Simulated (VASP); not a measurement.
Wanted: the native input for a VASP 6.6.1 run.

| Property | Result |
| --- | --- |
| Task | single point |
| Functional | LDA |
| Potentials or basis | VASP PAW LDA potentials, release 64 (Li_sv, Mg) |
| Cutoff | 520 eV |
| k mesh | 9 × 9 × 3 |
| Occupations | fermi-dirac, width 0.1 eV |
| Spin | no spin polarisation |
| Dipole correction | no |
| Further INCAR settings | ALGO = Normal; EDIFF = 1e-06; NBANDS = 12 |

The structure of LiMg3 lies in POSCAR:

```
LiMg3
1.0
    3.1461740000      0.0000000000      0.0000000000
   -1.5730870000      2.7246660000      0.0000000000
    0.0000000000      0.0000000000     10.1216000000
Li Mg
1 3
Direct
    0.6666666667      0.3333333333      0.5000000000
    0.6666666667      0.3333333333      0.0000000000
    0.0317846375      0.0000000000      0.7425650000
    0.0000000000      0.0000000000      0.2574350000
```

One way to write it, as run:

INCAR

```
SYSTEM = LiMg3
  PREC = Accurate
  ENCUT = 520
  EDIFF = 1E-6
  ISMEAR = -1
  SIGMA = 0.1
  LREAL = .FALSE.
  LASPH = .TRUE.
  NELM = 100
  ALGO = Normal
  ISIF = 2
  LWAVE = .FALSE.
  LCHARG = .FALSE.
  GGA = CA
  NBANDS = 12
```

KPOINTS

```
Automatic mesh
0
G
  9 9 3
  0 0 0
```

Potentials or basis: VASP PAW LDA potentials, release 64 (Li_sv, Mg).

Launch:

```console
$ cat potpaw_LDA.64/Li_sv/POTCAR potpaw_LDA.64/Mg/POTCAR > POTCAR
$ mpirun -np 1 vasp_std > vasp.out
```

Results of the run:

```json
{
 "Largest force": "0.066 eV/Å",
 "Band gap on the k mesh": "zero (an odd number of electrons rules out a gap without spin polarisation)"
}
```

Run time: 120 s on 1 thread of Intel Xeon 8259CL (shared host), peak memory 0.26 GiB.
